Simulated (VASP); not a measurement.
SnO2:

```
Sn O
1.0
     4.78800    0.00000    0.00000
     0.00000    4.86658    0.00000
     0.00000    0.00000    3.24090
Sn O
2 4
Direct
  0.00000 0.00000 0.00000
  0.50000 0.50000 0.50000
  0.70815 0.67896 0.00000
  0.20814 0.82104 0.50000
  0.79185 0.17896 0.50000
  0.29185 0.32104 0.00000
```

| Property | Result |
| --- | --- |
| Program | VASP 6.6.1 |
| Task | relaxation of cell and atoms |
| Functional | revPBE |
| Dispersion | D3(BJ) |
| Potentials or basis | VASP PAW PBE potentials, release 64 (Sn_d, O) |
| Cutoff | 600 eV |
| k mesh | 6 × 6 × 8 |
| Occupations | fermi-dirac, width 0.05 eV |
| Spin | no spin polarisation |

At the start: pressure -2.8 GPa; volume 12.59 Å³/atom.

Problem. How do energy, volume and symmetry change on relaxing?

Solution. Over 24 steps the energy falls by 3.2 meV/atom and the volume is 12.40 Å³/atom (-1.5 %); space group Pnnm (No. 58, to 0.1 Å) before, P4_2/mnm (No. 136, to 0.1 Å).

The path:
| step | energy change (eV) | largest force (eV/Å) | pressure (GPa) | volume (Å³) |
| --- | --- | --- | --- | --- |
| 1 | 0.0000 | 0.0655 | -2.80 | 75.52 |
| 2 | -0.0005 | 0.1128 | 3.10 | 73.14 |
| 3 | -0.0112 | 0.0839 | 0.08 | 74.29 |
| 4 | -0.0125 | 0.0383 | 0.05 | 74.23 |
| 5 | -0.0126 | 0.0448 | 0.05 | 74.21 |
| 6 | -0.0129 | 0.0393 | -0.04 | 74.24 |
| 7 | -0.0135 | 0.0349 | -0.22 | 74.33 |
| 8 | -0.0136 | 0.0398 | -0.33 | 74.36 |
| 9 | -0.0138 | 0.0418 | -0.24 | 74.34 |
| 10 | -0.0142 | 0.0451 | -0.09 | 74.29 |
| 11 | -0.0147 | 0.0577 | 0.24 | 74.18 |
| 12 | -0.0147 | 0.0891 | 0.89 | 73.97 |
| 13 | -0.0148 | 0.0720 | 0.54 | 74.08 |
| 14 | -0.0151 | 0.0685 | 0.52 | 74.09 |
| 15 | -0.0159 | 0.0583 | 0.47 | 74.13 |
| 16 | -0.0171 | 0.0386 | 0.36 | 74.20 |
| 17 | -0.0185 | 0.0079 | 0.11 | 74.33 |
| 18 | -0.0174 | 0.0844 | -0.51 | 74.60 |
| 19 | -0.0188 | 0.0282 | -0.09 | 74.42 |
| 20 | -0.0189 | 0.0156 | -0.01 | 74.40 |
| 21 | -0.0191 | 0.0052 | 0.11 | 74.36 |
| 22 | -0.0192 | 0.0022 | -0.07 | 74.43 |
| 23 | -0.0192 | 0.0017 | -0.12 | 74.44 |
| 24 | -0.0192 | 0.0015 | 0.02 | 74.39 |

Final structure:
```
Sn O
1.0
     4.79442    0.00000    0.00000
     0.00000    4.79492    0.00000
     0.00000    0.00000    3.23611
Sn O
2 4
Direct
  0.00000 0.00000 0.00000
  0.50000 0.50000 0.50000
  0.69375 0.69425 0.00000
  0.19375 0.80575 0.50000
  0.80625 0.19425 0.50000
  0.30625 0.30575 0.00000
```

Caveat: the PAW data sets were made with another functional, which shifts forces and pressure a little.

Cost: the revPBE+D3(BJ) cell relaxation behind this (6 atoms in its input) took 16 min of wall time on one MPI rank of Intel Xeon 6975P-C (Granite Rapids). Command: `mpirun -np 1 vasp_std > vasp.out`. The host was shared with other jobs.
